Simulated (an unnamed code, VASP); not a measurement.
## NbCoGe2 in VASP and in the unnamed code

```
CELL_PARAMETERS angstrom
6.96307 0.00000 0.00000
0.00000 3.59477 0.00000
0.00000 0.00000 9.44388
ATOMIC_POSITIONS crystal
Nb 0.13500 0.25000 0.13000
Nb 0.36500 0.75000 0.63000
Nb 0.63500 0.25000 0.37000
Nb 0.86500 0.75000 0.87000
Ge 0.17000 0.25000 0.80800
Ge 0.33000 0.75000 0.30800
Ge 0.67000 0.25000 0.69200
Ge 0.83000 0.75000 0.19200
Ge 0.24200 0.25000 0.40400
Ge 0.25800 0.75000 0.90400
Ge 0.74200 0.25000 0.09600
Ge 0.75800 0.75000 0.59600
Co 0.99500 0.25000 0.62000
Co 0.50500 0.75000 0.12000
Co 0.49500 0.25000 0.88000
Co 0.00500 0.75000 0.38000
```

Alike in both runs: task single point; functional LDA; k mesh 5 × 9 × 4; occupations fermi-dirac, width 0.0268 eV; no spin polarisation.

```csv
,VASP,unnamed code
version,VASP 6.6.1,unnamed code
potentials or method,"VASP PAW LDA potentials, release 64 (Nb_sv, Ge_d, Co)",PAW plane waves
plane-wave cutoff (eV),520,420
valence electrons in the cell,200,232
```

|  | VASP | unnamed code | unnamed code less VASP |
| --- | --- | --- | --- |
| pressure (GPa) | 6.2 | 5.6 | -0.60 |
| traceless stress, the component that is largest in VASP (GPa) | 23.38 | 23.18 | -0.193 |
| rms of the force components (eV/Å) | 2.493 | 2.469 | -0.0245 |

LDA's correlation is that of Perdew and Zunger in VASP and of Perdew and Wang (1992) in the unnamed code. Atom by atom the forces differ by 0.027 eV/Å (rms over components). VASP's potentials hold 200 valence electrons a cell and the unnamed code's 232, so a difference there can come from the potentials and not from the codes.
